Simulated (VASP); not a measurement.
# InGaN2 (P3m1) in VASP: G0W0 quasiparticle levels with r2SCAN

Aim: the G0W0 quasiparticle levels of InGaN2 with r2SCAN.

All numbers are computed with VASP 6.6.1; they aren't measurements. Logs are shortened: lines on timing, memory, paths and dates and some standing lists are left out, and cuts for length are marked.

## (1) The cell of the first run

The structure is trigonal, space group P3m1 (No. 156). The conventional cell has a = 3.359 Å, b = 3.359 Å, c = 5.505 Å, α = 90.00°, β = 90.00°, γ = 120.00°. Within 2.8 Å of In (site symmetry 3m) lie 4 N at 2.10 to 2.18 Å. Within 2.5 Å of Ga (site symmetry 3m) lie 4 N at 1.92 to 2.03 Å. N (site symmetry 3m) has 1 Ga at 1.92 Å and 3 In at 2.10 Å within 2.5 Å. Within 2.7 Å of N (site symmetry 3m) lie 3 Ga at 2.03 Å and 1 In at 2.18 Å.

## (2) G0W0 quasiparticle levels, r2SCAN

POSCAR reads:

```
InGaN2
1.0
    3.3593852020      0.0000000000      0.0000000000
   -1.6796926010      2.9093129260      0.0000000000
    0.0000000000      0.0000000000      5.5048224418
In Ga N
1 1 2
Direct
    0.0000000000      0.0000000000      0.9976331357
    0.6666666667      0.3333333333      0.4954792137
    0.6666666667      0.3333333333      0.1462007802
    0.0000000000      0.0000000000      0.6022858705
```

INCAR.step1 reads:

```
SYSTEM = InGaN2
PREC = Accurate
ENCUT = 500
EDIFF = 1E-8
ISMEAR = 0
SIGMA = 0.01
LREAL = .False.
LASPH = .True.
NELM = 80
ALGO = Normal
LWAVE = .True.
LCHARG = .False.
METAGGA = R2SCAN
LMIXTAU = .True.
```

INCAR.step2 reads:

```
SYSTEM = InGaN2
PREC = Accurate
ENCUT = 500
EDIFF = 1E-8
ISMEAR = 0
SIGMA = 0.01
LREAL = .False.
LASPH = .True.
NELM = 1
ALGO = Exact
LWAVE = .True.
LCHARG = .False.
METAGGA = R2SCAN
LMIXTAU = .True.
NBANDS = 220
LOPTICS = .True.
ISTART = 1
```

INCAR.step3 reads:

```
SYSTEM = InGaN2
PREC = Accurate
ENCUT = 500
EDIFF = 1E-8
ISMEAR = 0
SIGMA = 0.01
LREAL = .False.
LASPH = .True.
ALGO = EVGW0
LWAVE = .False.
LCHARG = .False.
METAGGA = R2SCAN
LMIXTAU = .True.
NELMGW = 1
NBANDS = 220
ENCUTGW = 140.0
NOMEGA = 96
PRECFOCK = Fast
ISTART = 1
NBANDSGW = 26
OMEGAMAX = 20
```

KPOINTS reads:

```
regular mesh
0
Gamma
  6 6 2
  0 0 0
```

Potentials or basis: VASP PAW PBE potentials, release 64 (In_d_GW, Ga_d_GW, N_GW).

Command:

```bash
$ cat potpaw_PBE.64/In_d_GW/POTCAR potpaw_PBE.64/Ga_d_GW/POTCAR potpaw_PBE.64/N_GW/POTCAR > POTCAR
$ cp INCAR.step1 INCAR
$ mpirun -np 1 vasp_std > vasp.out
$ cp INCAR.step2 INCAR
$ mpirun -np 1 vasp_std > vasp.out
$ cp INCAR.step3 INCAR
$ mpirun -np 1 vasp_std > vasp.out
```

OUTCAR:

```text
SYSTEM = InGaN2
   PREC = Accurate
   ENCUT = 500
   EDIFF = 1E-8
   ISMEAR = 0
   LREAL = .False.
   LASPH = .True.
   METAGGA = R2SCAN
   NELMGW = 1
   ENCUTGW = 140.0
   PRECFOCK = Fast
   ISTART = 1

 ion  position               nearest neighbor table
   1  0.000  0.000  0.998-   3 2.10   3 2.10   3 2.10   4 2.18
   2  0.667  0.333  0.495-   3 1.92   4 2.03   4 2.03   4 2.03
   3  0.667  0.333  0.146-   2 1.92   1 2.10   1 2.10   1 2.10
   4  0.000  0.000  0.602-   2 2.03   2 2.03   2 2.03   1 2.18

  LATTYP: Found a hexagonal cell.
 ALAT       =     3.3593852020
 C/A-ratio  =     1.6386398435

  Lattice vectors:

 A1 = (   3.3593852020,   0.0000000000,   0.0000000000)
 A2 = (  -1.6796926010,   2.9093129260,   0.0000000000)
 A3 = (   0.0000000000,   0.0000000000,   5.5048224418)

Analysis of symmetry for initial positions (statically):
=====================================================================
 Subroutine PRICEL returns:
 Original cell was already a primitive cell.

 Routine SETGRP: Setting up the symmetry group for a
 hexagonal supercell.

 Subroutine GETGRP returns: Found  6 space group operations
 (whereof  6 operations were pure point group operations)
 out of a pool of 24 trial point group operations.

The static configuration has the point symmetry C_3v.

Analysis of symmetry for dynamics (positions and initial velocities):
=====================================================================
 Subroutine PRICEL returns:
 Original cell was already a primitive cell.

 Routine SETGRP: Setting up the symmetry group for a
 hexagonal supercell.

 Subroutine GETGRP returns: Found  6 space group operations
 (whereof  6 operations were pure point group operations)
 out of a pool of 24 trial point group operations.

The dynamic configuration has the point symmetry C_3v.

 Subroutine INISYM returns: Found  6 space group operations
 (whereof  6 operations are pure point group operations),
 and found     1 'primitive' translations

----------------------------------------------------------------------------------------

                                     Primitive cell

  volume of cell :      53.8014

  direct lattice vectors                    reciprocal lattice vectors
     3.359385202  0.000000000  0.000000000     0.297673515  0.171861884  0.000000000
    -1.679692601  2.909312926  0.000000000     0.000000000  0.343723768  0.000000000
     0.000000000  0.000000000  5.504822442     0.000000000  0.000000000  0.181658902

  length of vectors
     3.359385202  3.359385202  5.504822442     0.343723768  0.343723768  0.181658902

  position of ions in fractional coordinates (direct lattice)
     0.000000000  0.000000000  0.997633136
     0.666666667  0.333333333  0.495479214
     0.666666667  0.333333333  0.146200780
     0.000000000  0.000000000  0.602285870

  ion indices of the primitive-cell ions
   primitive index   ion index
                 1           1
                 2           2
                 3           3
                 4           4

----------------------------------------------------------------------------------------

 KPOINTS: regular mesh

Automatic generation of k-mesh.
 Grid dimensions read from file:
 generate k-points for:    6    6    2

 Generating k-lattice:

  Cartesian coordinates                     Fractional coordinates (reciprocal lattice)
     0.049612252  0.028643647  0.000000000     0.166666667  0.000000000  0.000000000
     0.000000000  0.057287295  0.000000000     0.000000000  0.166666667  0.000000000
     0.000000000  0.000000000  0.090829451     0.000000000  0.000000000  0.500000000

  Length of vectors
     0.057287295  0.057287295  0.090829451

  Shift w.r.t. Gamma in fractional coordinates (k-lattice)
     0.000000000  0.000000000  0.000000000

 Subroutine IBZKPT returns following result:
 ===========================================

 Found     14 irreducible k-points:

 Following reciprocal coordinates:
            Coordinates               Weight
  0.000000  0.000000  0.000000      1.000000
  0.166667 -0.000000  0.000000      6.000000
  0.333333 -0.000000  0.000000      6.000000
  0.500000 -0.000000  0.000000      3.000000
  0.166667  0.166667  0.000000      6.000000
  0.333333  0.166667  0.000000     12.000000
  0.333333  0.333333  0.000000      2.000000
  0.000000  0.000000  0.500000      1.000000
  0.166667 -0.000000  0.500000      6.000000
  0.333333 -0.000000  0.500000      6.000000
  0.500000 -0.000000  0.500000      3.000000
  0.166667  0.166667  0.500000      6.000000
  0.333333  0.166667  0.500000     12.000000
  0.333333  0.333333  0.500000      2.000000
   k-points           NKPTS =     14   k-points in BZ     NKDIM =     72   number of bands    NBANDS=    220
   number of dos      NEDOS =    301   number of ions     NIONS =      4
   total plane-waves  NPLWV =  23040
   dimension x,y,z NGX =    24 NGY =   24 NGZ =   40
   dimension x,y,z NGXF=    48 NGYF=   48 NGZF=   80
   ions per type =               1   1   2
   NGX,Y,Z   is equivalent  to a cutoff of  11.88, 11.88, 12.08 a.u.
   NGXF,Y,Z  is equivalent  to a cutoff of  23.75, 23.75, 24.16 a.u.
 SYSTEM =  InGaN2
   PREC   = accura    normal or accurate (medium, high low for compatibility)
   ISTART =      1    job   : 0-new  1-cont  2-samecut
   ICHARG =      0    charge: 1-file 2-atom 10-const
   ISPIN  =      1    spin polarized calculation?
   LNONCOLLINEAR =      F non collinear calculations
   LSORBIT =      F    spin-orbit coupling
   LASPH  =      T    aspherical Exc in radial PAW
   ENCUT  =  500.0 eV  36.75 Ry    6.06 a.u.   6.12  6.12 10.04*2*pi/ulx,y,z
   NELM   =     60;   NELMIN=  2; NELMDL=  0     # of ELM steps
   EDIFF  = 0.1E-07   stopping-criterion for ELM
   LREAL  =      F    real-space projection
   EDIFFG = 0.1E-06   stopping-criterion for IOM
   NSW    =      0    number of steps for IOM
   IBRION =     -1    ionic relax: 0-MD 1-quasi-New 2-CG
   NFREE  =      0    steps in history (QN), initial steepest desc. (CG)
   ISIF   =      0    stress and relaxation
   ISYM   =      3    0-nonsym 1-usesym 2-fastsym
   POTIM  = 0.5000    time-step for ionic-motion
   TEBEG  =    0.0;   TEEND  =   0.0 temperature during run
   PSTRESS=    0.0 pullay stress
   NELECT =      36.0000    total number of electrons
   NUPDOWN=      -1.0000    fix difference up-down
   EMIN   =  10.00;   EMAX   =-10.00  energy-range for DOS
   EFERMI =   0.00;   METHOD = LEGACY
   ISMEAR =     0;   SIGMA  =   0.01  broadening in eV -4-tet -1-fermi 0-gaus
   EFERMI_NEDOS =   21; number of points for ismear=-14 and -15
   IALGO  =     38    algorithm
   IMIX   =      4    mixing-type and parameters
     AMIX     =   0.40;   BMIX     =  1.00
     AMIX_MAG =   1.60;   BMIX_MAG =  1.00
  volume/ion in A,a.u.               =      13.45        90.77
  Fermi-wavevector in a.u.,A,eV,Ry     =   1.431895  2.705889 27.896338  2.050323
  Thomas-Fermi vector in A             =   2.551582
   LORBIT       =      0    0 simple, 1 ext, 2 COOP (PROOUT), +10 PAW based schemes
   METAGGA = R2SCAN    functional components
   LHFCALC =     T    Hartree Fock is set to
   PRECFOCK=fast      Normal, Fast or Accurate (Low or Medium for compatibility)
   ENCUT4O =  -1.0   cutoff for four orbital integrals eV
   NKREDX  =     1    reduce k-point grid by
   NKREDY  =     1    reduce k-point grid by
   NKREDZ  =     1    reduce k-point grid by
   AEXX    =    1.0000 exact exchange contribution
   HFSCREEN=    0.0000 screening length (either q_TF or 0.3 A-1)
   HFSCREENC=   0.0000 screening length for correlation (either q_TF or 0.3 A-1)
   ENCUTFOCK=  -1.0 apply spherical cutoff to Coloumb kernel
   IVDW    =     0    specifies the selected vdW correction
   LEPSILON=     F    determine dielectric tensor
   LRPA    =     F    only Hartree local field effects (RPA)
   LRPAFORCE           =     F    calculate RPA forces
   ENCUTGW             = 140.0    cutoff for response function in eV
   ENCUTGWSOFT         = 112.0    soft cutoff for Coulomb kernel in GW response function in eV
   ENCUTLF             =  -1.0    cutoff for local field effects
   NELMGW              =     1    number of iterations in solving QP/BSE equation
   NELMHF              =     1    number of iterations in the inner HF iteration
   NKREDLFX            =     1    NKREDLFY  =   1   NKREDLFZ  =   1
 non-spin polarized calculation
 Gauss-broadening in eV      SIGMA  =   0.01
  energy-cutoff  :      500.00
  volume of cell :       53.80
 maximum number of plane-waves:      1398
  NGX = 14; NGY = 14; NGZ = 24
   NGX = 13   NGY = 13   NGZ = 21
 maximum number of plane-waves:       214
 NGX is ok and might be reduce to    14

 QP shifts <psi_nk| G(iteration)W_0 |psi_nk>: iteration 1
 for sc-GW calculations column KS-energies equals QP-energies in previous step
 and V_xc(KS)=  KS-energies - (<T + V_ion + V_H > + <T+V_H+V_ion>^1  + <V_x>^1)

 k-point   1 :       0.0000    0.0000    0.0000
  band No.  KS-energies  QP-energies   sigma(KS)   V_xc(KS)     V^pw_x(r,r')   Z            occupation Imag(sigma)

      1     -11.3404     -11.4085     -16.2978     -16.1893     -24.6707       0.6273       2.0000       1.0247
      2     -10.9476     -11.6677     -19.3577     -18.2562     -27.5100       0.6538       2.0000       0.6690
      3      -9.3120     -11.4869     -25.5716     -22.4334     -34.7258       0.6930       2.0000       0.1921
      4      -9.3120     -11.4869     -25.5716     -22.4334     -34.7258       0.6930       2.0000       0.1921
      5      -9.2965     -11.3431     -23.2811     -20.3677     -30.9942       0.7024       2.0000       0.2154
      6      -9.1582     -11.2797     -23.7445     -20.7320     -31.5733       0.7042       2.0000       0.1836
[... 18 lines left out ...]
     25      16.8110      17.0011     -10.7040     -10.9584      -5.1590       0.7471       0.0000      -0.2024
     26      16.8110      17.0011     -10.7040     -10.9584      -5.1590       0.7471       0.0000      -0.2024

 k-point   2 :       0.1667   -0.0000    0.0000
  band No.  KS-energies  QP-energies   sigma(KS)   V_xc(KS)     V^pw_x(r,r')   Z            occupation Imag(sigma)

      1     -11.2302     -11.4472     -17.0784     -16.7391     -25.3464       0.6395       2.0000       0.9470
      2     -10.9178     -11.6428     -19.3934     -18.2843     -27.5489       0.6537       2.0000       0.6644
      3      -9.2826     -11.4243     -24.9394     -21.8657     -33.6812       0.6968       2.0000       0.2005
      4      -9.2826     -11.4243     -24.9394     -21.8657     -33.6812       0.6968       2.0000       0.2005
      5      -9.2109     -11.3229     -24.5974     -21.5712     -33.1688       0.6979       2.0000       0.2060
      6      -9.1409     -11.3452     -25.0948     -21.9448     -33.7610       0.6998       2.0000       0.1608
[... 348 lines left out ...]
     25      16.3821      16.5399     -10.3837     -10.5958      -4.8930       0.7438       0.0000      -0.2234
     26      17.2417      17.3605     -10.5464     -10.7069      -4.8623       0.7400       0.0000      -0.2626

 k-point  14 :       0.3333    0.3333    0.5000
  band No.  KS-energies  QP-energies   sigma(KS)   V_xc(KS)     V^pw_x(r,r')   Z            occupation Imag(sigma)

      1     -11.1387     -11.8890     -19.0731     -17.9483     -26.7987       0.6671       2.0000       0.6742
      2     -10.6633     -11.5465     -20.6667     -19.3275     -29.2571       0.6595       2.0000       0.6057
      3      -9.2186     -11.4015     -25.3329     -22.2049     -34.2664       0.6979       2.0000       0.1928
      4      -9.2186     -11.4015     -25.3329     -22.2049     -34.2664       0.6979       2.0000       0.1928
      5      -9.1784     -11.4050     -25.5519     -22.3594     -34.5717       0.6974       2.0000       0.1609
      6      -9.1205     -11.3808     -26.0226     -22.7751     -35.2596       0.6960       2.0000       0.1460
[... 18 lines left out ...]
     25      17.1838      17.2024      -9.5137      -9.5384      -4.2821       0.7518       0.0000      -0.2092
     26      17.9247      18.1277     -11.1996     -11.4800      -5.0023       0.7239       0.0000      -0.3576
```

It took 63 min on 1 thread of Intel Xeon 8259CL, shared host; peak memory 0.83 GiB.

Results:

```
Quasiparticle gap                                   : 1.12 eV
Least direct quasiparticle gap                      : 1.12 eV
Band gap of the starting levels on the mesh         : 0.68 eV
Least direct gap of the starting levels on the mesh : 0.68 eV
```

Caveat: the k points lie up to 0.57 Å⁻¹ apart; bands, screening cutoff and mesh are small and nothing is extrapolated, so the quasiparticle values aren't converged; spin-orbit coupling is left out, which moves the levels of the heavy elements.
